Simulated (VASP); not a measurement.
# ZrGa26As27 (a cell with a defect) in VASP: electric field gradients with PBE

Aim: the electric field gradients of ZrGa26As27 (a cell with a defect) with PBE.

Program: VASP 6.6.1. These are calculated values, not measurements. Logs are shortened: lines on timing, memory, paths and dates and some standing lists are left out, and cuts for length are marked.

## Step 1: The cell of the first run

The cell holds a defect, 54 atoms: a = 11.993 Å, b = 11.993 Å, c = 11.993 Å, α = 60.00°, β = 60.00°, γ = 60.00°.

## Step 2: Electric field gradients, PBE

Input file INCAR:

```
SYSTEM = ZrGa26As27
PREC = Accurate
ENCUT = 520
EDIFF = 1E-8
ISMEAR = -1
SIGMA = 0.01
LREAL = Auto
LASPH = .True.
NELM = 80
ALGO = Normal
ISIF = 2
LWAVE = .False.
LCHARG = .False.
GGA = PE
LEFG = .True.
NELECT = 484.0
NBANDS = 276
LUSENCCL = .False.
```

Input file KPOINTS:

```
Automatic mesh
0
Gamma
  2 2 2
  0 0 0
```

Input file POSCAR:

```
ZrGa26As27
1.0
    0.0000000000      8.4805500000      8.4805500000
    8.4805500000      0.0000000000      8.4805500000
    8.4805500000      8.4805500000      0.0000000000
Zr Ga As
1 26 27
Direct
    0.0000000000      0.0000000000      0.0000000000
    0.0000000000      0.0000000000      0.3333333333
    0.0000000000      0.0000000000      0.6666666667
    0.0000000000      0.3333333333      0.0000000000
    0.0000000000      0.3333333333      0.3333333333
    0.0000000000      0.3333333333      0.6666666667
    0.0000000000      0.6666666667      0.0000000000
    0.0000000000      0.6666666667      0.3333333333
    0.0000000000      0.6666666667      0.6666666667
    0.3333333333      0.0000000000      0.0000000000
    0.3333333333      0.0000000000      0.3333333333
    0.3333333333      0.0000000000      0.6666666667
    0.3333333333      0.3333333333      0.0000000000
    0.3333333333      0.3333333333      0.3333333333
    0.3333333333      0.3333333333      0.6666666667
    0.3333333333      0.6666666667      0.0000000000
    0.3333333333      0.6666666667      0.3333333333
    0.3333333333      0.6666666667      0.6666666667
    0.6666666667      0.0000000000      0.0000000000
    0.6666666667      0.0000000000      0.3333333333
    0.6666666667      0.0000000000      0.6666666667
    0.6666666667      0.3333333333      0.0000000000
    0.6666666667      0.3333333333      0.3333333333
    0.6666666667      0.3333333333      0.6666666667
    0.6666666667      0.6666666667      0.0000000000
    0.6666666667      0.6666666667      0.3333333333
    0.6666666667      0.6666666667      0.6666666667
    0.0833333333      0.0833333333      0.0833333333
    0.0833333333      0.0833333333      0.4166666667
    0.0833333333      0.0833333333      0.7500000000
    0.0833333333      0.4166666667      0.0833333333
    0.0833333333      0.4166666667      0.4166666667
    0.0833333333      0.4166666667      0.7500000000
    0.0833333333      0.7500000000      0.0833333333
    0.0833333333      0.7500000000      0.4166666667
    0.0833333333      0.7500000000      0.7500000000
    0.4166666667      0.0833333333      0.0833333333
    0.4166666667      0.0833333333      0.4166666667
    0.4166666667      0.0833333333      0.7500000000
    0.4166666667      0.4166666667      0.0833333333
    0.4166666667      0.4166666667      0.4166666667
    0.4166666667      0.4166666667      0.7500000000
    0.4166666667      0.7500000000      0.0833333333
    0.4166666667      0.7500000000      0.4166666667
    0.4166666667      0.7500000000      0.7500000000
    0.7500000000      0.0833333333      0.0833333333
    0.7500000000      0.0833333333      0.4166666667
    0.7500000000      0.0833333333      0.7500000000
    0.7500000000      0.4166666667      0.0833333333
    0.7500000000      0.4166666667      0.4166666667
    0.7500000000      0.4166666667      0.7500000000
    0.7500000000      0.7500000000      0.0833333333
    0.7500000000      0.7500000000      0.4166666667
    0.7500000000      0.7500000000      0.7500000000
```

Potentials or basis: VASP PAW PBE potentials, release 64 (Zr_sv, Ga_d, As).

Run with:

```bash
$ cat potpaw_PBE.64/Zr_sv/POTCAR potpaw_PBE.64/Ga_d/POTCAR potpaw_PBE.64/As/POTCAR > POTCAR
$ mpirun -np 1 vasp_std > vasp.out
```

OUTCAR:

```text
SYSTEM = ZrGa26As27
   PREC = Accurate
   ENCUT = 520
   EDIFF = 1E-8
   ISMEAR = -1
   LREAL = Auto
   LASPH = .True.
   NELM = 80
   ISIF = 2
   GGA = PE
   NELECT = 484.0

 ion  position               nearest neighbor table
   1  0.000  0.000  0.000-  28 2.45  30 2.45  34 2.45  46 2.45
   2  0.000  0.000  0.333-  28 2.45  29 2.45  35 2.45  47 2.45
   3  0.000  0.000  0.667-  30 2.45  29 2.45  36 2.45  48 2.45
   4  0.000  0.333  0.000-  28 2.45  31 2.45  33 2.45  49 2.45
   5  0.000  0.333  0.333-  29 2.45  31 2.45  50 2.45  32 2.45
   6  0.000  0.333  0.667-  30 2.45  32 2.45  33 2.45  51 2.45
[... 46 lines left out ...]
  53  0.750  0.750  0.417-   8 2.45  20 2.45  26 2.45  27 2.45
  54  0.750  0.750  0.750-  27 2.45  21 2.45  25 2.45   9 2.45

  LATTYP: Found a face centered cubic cell.
 ALAT       =    16.9611000000

  Lattice vectors:

 A1 = (   0.0000000000,   8.4805500000,   8.4805500000)
 A2 = (   8.4805500000,   0.0000000000,   8.4805500000)
 A3 = (   8.4805500000,   8.4805500000,   0.0000000000)

Analysis of symmetry for initial positions (statically):
=====================================================================
 Subroutine PRICEL returns:
 Original cell was already a primitive cell.

 Routine SETGRP: Setting up the symmetry group for a
 face centered cubic supercell.

 Subroutine GETGRP returns: Found 24 space group operations
 (whereof 24 operations were pure point group operations)
 out of a pool of 48 trial point group operations.

The static configuration has the point symmetry T_d .

Analysis of symmetry for dynamics (positions and initial velocities):
=====================================================================
 Subroutine PRICEL returns:
 Original cell was already a primitive cell.

 Routine SETGRP: Setting up the symmetry group for a
 face centered cubic supercell.

 Subroutine GETGRP returns: Found 24 space group operations
 (whereof 24 operations were pure point group operations)
 out of a pool of 48 trial point group operations.

The dynamic configuration has the point symmetry T_d .

 Subroutine INISYM returns: Found 24 space group operations
 (whereof 24 operations are pure point group operations),
 and found     1 'primitive' translations

----------------------------------------------------------------------------------------

                                     Primitive cell

  volume of cell :    1219.8377

  direct lattice vectors                    reciprocal lattice vectors
     0.000000000  8.480550000  8.480550000    -0.058958440  0.058958440  0.058958440
     8.480550000  0.000000000  8.480550000     0.058958440 -0.058958440  0.058958440
     8.480550000  8.480550000  0.000000000     0.058958440  0.058958440 -0.058958440

  length of vectors
    11.993308826 11.993308826 11.993308826     0.102119014  0.102119014  0.102119014

  position of ions in fractional coordinates (direct lattice)
     0.000000000  0.000000000  0.000000000
     0.000000000  0.000000000  0.333333333
     0.000000000  0.000000000  0.666666667
     0.000000000  0.333333333  0.000000000
     0.000000000  0.333333333  0.333333333
     0.000000000  0.333333333  0.666666667
[... 46 lines left out ...]
     0.750000000  0.750000000  0.416666667
     0.750000000  0.750000000  0.750000000

  ion indices of the primitive-cell ions
   primitive index   ion index
                 1           1
                 2           2
                 3           3
                 4           4
[... 100 lines left out ...]
   EDIFF  = 0.1E-07   stopping-criterion for ELM
   LREAL  =      T    real-space projection
   EDIFFG = 0.1E-06   stopping-criterion for IOM
   NSW    =      0    number of steps for IOM
   IBRION =     -1    ionic relax: 0-MD 1-quasi-New 2-CG
   NFREE  =      0    steps in history (QN), initial steepest desc. (CG)
   ISIF   =      2    stress and relaxation
   ISYM   =      2    0-nonsym 1-usesym 2-fastsym
   POTIM  = 0.5000    time-step for ionic-motion
   TEBEG  =    0.0;   TEEND  =   0.0 temperature during run
   PSTRESS=    0.0 pullay stress
   NELECT =     484.0000    total number of electrons
   NUPDOWN=      -1.0000    fix difference up-down
   EMIN   =  10.00;   EMAX   =-10.00  energy-range for DOS
   EFERMI =   0.00;   METHOD = LEGACY
   ISMEAR =    -1;   SIGMA  =   0.01  broadening in eV -4-tet -1-fermi 0-gaus
   EFERMI_NEDOS =   21; number of points for ismear=-14 and -15
   IALGO  =     38    algorithm
   IMIX   =      4    mixing-type and parameters
     AMIX     =   0.40;   BMIX     =  1.00
     AMIX_MAG =   1.60;   BMIX_MAG =  1.00
  volume/ion in A,a.u.               =      22.59       152.44
  Fermi-wavevector in a.u.,A,eV,Ry     =   1.202973  2.273290 19.689595  1.447144
  Thomas-Fermi vector in A             =   2.338740
   LORBIT       =      0    0 simple, 1 ext, 2 COOP (PROOUT), +10 PAW based schemes
   GGA     = PE    functional components
   LHFCALC =     F    Hartree Fock is set to
   AEXX    =    0.0000 exact exchange contribution
   IVDW    =     0    specifies the selected vdW correction
   LEPSILON=     F    determine dielectric tensor
   LRPA    =     F    only Hartree local field effects (RPA)
 non-spin polarized calculation
  energy-cutoff  :      520.00
  volume of cell :     1219.84
 maximum number of plane-waves:     32916
 NGX is ok and might be reduce to    90

 number of electron     483.9999867 magnetization

 Free energy of the ion-electron system (eV)
  ---------------------------------------------------
  ext. energy  EPLUGINS =         0.00000000
  ---------------------------------------------------
  free energy    TOTEN  =      -230.95983663 eV

  energy without entropy =     -230.95983663  energy(sigma->0) =     -230.95983663

 E-fermi :   4.2530     XC(G=0):  -9.5906

 val. band max:        3.9336140448   @ k =   0.0000   0.0000   0.0000
 cond. band min:       4.5716342785   @ k =   0.0000   0.0000   0.0000
 fundamental gap:      0.6380202337
 Fermi energy:         4.2530231689

 k-point     1 :       0.0000    0.0000    0.0000
  band No.  band energies     occupation
      1     -45.0245      2.00000
      2     -23.2187      2.00000
      3     -23.2187      2.00000
      4     -23.2187      2.00000
      5     -10.9455      2.00000
      6     -10.9307      2.00000
[... 760 lines left out ...]
    253       6.4384      0.00000
    254       6.5379      0.00000
 [bands above 254 left out]

------------------------ aborting loop because EDIFF is reached ----------------------------------------

  FORCE on cell =-STRESS in cart. coord.  units (eV):
  Direction    XX          YY          ZZ          XY          YZ          ZX
  --------------------------------------------------------------------------------------
  -------------------------------------------------------------------------------------
  Total       25.4746470     25.4746470     25.4746470      0.0000000      0.0000000     -0.0000000
  in kB       33.4592887     33.4592887     33.4592887      0.0000000      0.0000000     -0.0000000
  external PRESSURE =      33.4592887 kB  Pullay stress =       0.0000000 kB

 VOLUME and BASIS-vectors are now :
 -----------------------------------------------------------------------------
  energy-cutoff  :      520.00
  volume of cell :     1219.84
      direct lattice vectors                 reciprocal lattice vectors
     0.000000000  8.480550000  8.480550000    -0.058958440  0.058958440  0.058958440
     8.480550000  0.000000000  8.480550000     0.058958440 -0.058958440  0.058958440
     8.480550000  8.480550000  0.000000000     0.058958440  0.058958440 -0.058958440

 POSITION                                       TOTAL-FORCE (eV/Angst)
 -----------------------------------------------------------------------------------
      0.00000      0.00000      0.00000        -0.000000      0.000000     -0.000000
      2.82685      2.82685      0.00000         0.203790      0.203790     -0.225778
      5.65370      5.65370      0.00000        -0.203790     -0.203790     -0.225778
      2.82685      0.00000      2.82685         0.203790     -0.225778      0.203790
      5.65370      2.82685      2.82685         0.050236     -0.050236     -0.050236
      8.48055      5.65370      2.82685         0.225778     -0.203790      0.203790
[... 46 lines left out ...]
      9.89398      9.89398     12.72082        -0.057189     -0.057189      0.023169
     12.72082     12.72082     12.72082        -0.000000      0.000000     -0.000000
 -----------------------------------------------------------------------------------
    total drift:                                0.000041      0.000041      0.000044

  FREE ENERGIE OF THE ION-ELECTRON SYSTEM (eV)
  ---------------------------------------------------
  free  energy   TOTEN  =      -230.9598366262 eV

  energy  without entropy=     -230.9598366262  energy(sigma->0) =     -230.95983663

 Electric field gradients (V/A^2)
---------------------------------------------------------------------
 ion       V_xx      V_yy      V_zz      V_xy      V_xz      V_yz
---------------------------------------------------------------------
   1       0.000     0.000     0.000     0.001     0.001     0.001
   2       0.973     0.973    -1.947    12.151    -8.499    -8.499
   3       0.973     0.973    -1.947    12.151     8.492     8.492
   4       0.973    -1.947     0.973    -8.499    12.151    -8.499
   5      -0.000     0.000     0.000     1.394     1.394    -1.400
   6      -1.947     0.974     0.974    -8.499     8.492   -12.158
[... 46 lines left out ...]
  53      -0.828    -0.828     1.655    -6.223    -4.557    -4.557
  54      -0.000    -0.000    -0.000     0.000     0.000     0.000
---------------------------------------------------------------------

 Electric field gradients after diagonalization (V/A^2)
 (convention: |V_zz| > |V_xx| > |V_yy|)
----------------------------------------------------------------------
 ion       V_xx      V_yy      V_zz     asymmetry (V_yy - V_xx)/ V_zz
----------------------------------------------------------------------
   1      -0.001    -0.001     0.003       0.000
   2     -11.178    -8.597    19.775       0.131
   3     -11.178    -8.589    19.767       0.131
   4     -11.178    -8.597    19.775       0.131
   5       1.400     1.392    -2.793       0.003
   6     -11.185    -8.592    19.776       0.131
[... 46 lines left out ...]
  53       5.395     5.080   -10.475       0.030
  54      -0.000    -0.000     0.000       0.000
----------------------------------------------------------------------

           NMR quadrupolar parameters

 Cq : quadrupolar parameter    Cq=e*Q*V_zz/h
 eta: asymmetry parameters     (V_yy - V_xx)/ V_zz
 Q  : nuclear electric quadrupole moment in mb (millibarn)
----------------------------------------------------------------------
 ion       Cq(MHz)       eta       Q (mb)
----------------------------------------------------------------------
   1       0.000       0.000       1.000
   2       0.048       0.131       1.000
   3       0.048       0.131       1.000
   4       0.048       0.131       1.000
   5      -0.007       0.003       1.000
   6       0.048       0.131       1.000
[... 46 lines left out ...]
  53      -0.025       0.030       1.000
  54       0.000       0.000       1.000
----------------------------------------------------------------------
```

It took 3.4 min on 1 × NVIDIA H100 80GB with 1 thread of Intel Xeon 8481C, shared host; peak memory 2.1 GiB.

Results:

- Free energy: -230.9598 eV
- Largest force: 1.726 eV/Å
- Largest electric field gradient by atom: Zr +0.0; Ga +19.8, -2.8, -3.2, +1.8 (each value once); As -140.6, +23.6, -10.5, +0.2, -0.0 (each value once) V/Å²

Forces in eV/Å, atoms in the order of the input:
```
Zr   0.000  0.000  0.000
Ga   0.204  0.204 -0.226
Ga  -0.204 -0.204 -0.226
Ga   0.204 -0.226  0.204
Ga   0.050 -0.050 -0.050
Ga   0.226 -0.204  0.204
Ga  -0.204 -0.226 -0.204
Ga   0.226  0.204 -0.204
Ga   0.061 -0.061 -0.061
Ga  -0.226  0.204  0.204
Ga  -0.050  0.050 -0.050
Ga  -0.204  0.226  0.204
Ga  -0.050 -0.050  0.050
Ga   0.050  0.050  0.050
Ga   0.000  0.000  0.052
Ga  -0.204  0.204  0.226
Ga   0.000  0.052  0.000
Ga  -0.052  0.000  0.000
Ga  -0.226 -0.204 -0.204
Ga   0.204  0.226 -0.204
Ga  -0.061  0.061 -0.061
Ga   0.204 -0.204  0.226
Ga   0.052  0.000  0.000
Ga   0.000 -0.052  0.000
Ga  -0.061 -0.061  0.061
Ga   0.000  0.000 -0.052
Ga   0.061  0.061  0.061
As   0.997  0.997  0.997
As   0.000  0.000  0.078
As  -0.997 -0.997  0.997
As   0.000  0.078  0.000
As  -0.078  0.000  0.000
As  -0.057  0.057 -0.023
As  -0.997  0.997 -0.997
As  -0.057 -0.023  0.057
As   0.023  0.057  0.057
As   0.078  0.000  0.000
As   0.000 -0.078  0.000
As   0.057 -0.057 -0.023
As   0.000  0.000 -0.078
As  -0.011 -0.011 -0.011
As   0.011  0.011 -0.011
As   0.057 -0.023 -0.057
As   0.011 -0.011  0.011
As   0.023 -0.057 -0.057
As   0.997 -0.997 -0.997
As  -0.023 -0.057  0.057
As   0.057  0.023  0.057
As  -0.023  0.057 -0.057
As  -0.011  0.011  0.011
As  -0.057  0.023 -0.057
As   0.057  0.057  0.023
As  -0.057 -0.057  0.023
As   0.000  0.000  0.000
```

Electric field gradients, principal values (V/Å²):
```
 atom   least   middle  greatest (by size)
 1 Zr  -0.001   -0.001               0.003
 2 Ga  -8.597  -11.178              19.775
 3 Ga  -8.589  -11.178              19.767
 4 Ga  -8.597  -11.178              19.775
 5 Ga   1.392    1.400              -2.793
 6 Ga  -8.592  -11.185              19.776
 7 Ga  -8.589  -11.178              19.767
 8 Ga  -8.592  -11.185              19.776
 9 Ga   1.617    1.625              -3.242
10 Ga  -8.597  -11.178              19.775
11 Ga   1.392    1.400              -2.793
12 Ga  -8.592  -11.185              19.776
13 Ga   1.392    1.400              -2.793
14 Ga   1.400    1.400              -2.801
15 Ga  -0.020   -1.773               1.793
16 Ga  -8.592  -11.185              19.776
17 Ga  -0.020   -1.773               1.793
18 Ga  -0.020   -1.767               1.786
19 Ga  -8.589  -11.178              19.767
20 Ga  -8.592  -11.185              19.776
21 Ga   1.617    1.625              -3.242
22 Ga  -8.592  -11.185              19.776
23 Ga  -0.020   -1.773               1.793
24 Ga  -0.020   -1.767               1.786
25 Ga   1.617    1.625              -3.242
26 Ga  -0.020   -1.767               1.786
27 Ga   1.625    1.625              -3.250
28 As  70.289   70.289            -140.579
29 As  -7.850  -15.744              23.594
30 As  70.289   70.290            -140.579
31 As  -7.850  -15.744              23.594
32 As  -7.850  -15.744              23.594
33 As   5.080    5.395             -10.475
34 As  70.289   70.290            -140.579
35 As   5.080    5.395             -10.475
36 As   5.080    5.395             -10.475
37 As  -7.850  -15.744              23.594
38 As  -7.850  -15.744              23.594
39 As   5.080    5.395             -10.475
40 As  -7.850  -15.744              23.594
41 As  -0.119   -0.119               0.237
42 As  -0.118   -0.119               0.237
43 As   5.080    5.395             -10.475
44 As  -0.118   -0.119               0.237
45 As   5.080    5.395             -10.475
46 As  70.289   70.290            -140.579
47 As   5.080    5.395             -10.475
48 As   5.080    5.395             -10.475
49 As   5.080    5.395             -10.475
50 As  -0.118   -0.119               0.237
51 As   5.080    5.395             -10.475
52 As   5.080    5.395             -10.475
53 As   5.080    5.395             -10.475
54 As   0.000    0.000               0.000
```

Caveat: the cell carries a net charge on a neutralising background, which shifts energy and pressure; the cell is charged against a uniform background, so pressure and absolute levels hang on convention; without QUAD_EFG the Cq values of the log hold for a quadrupole moment of 1 mb, not for the nuclei.
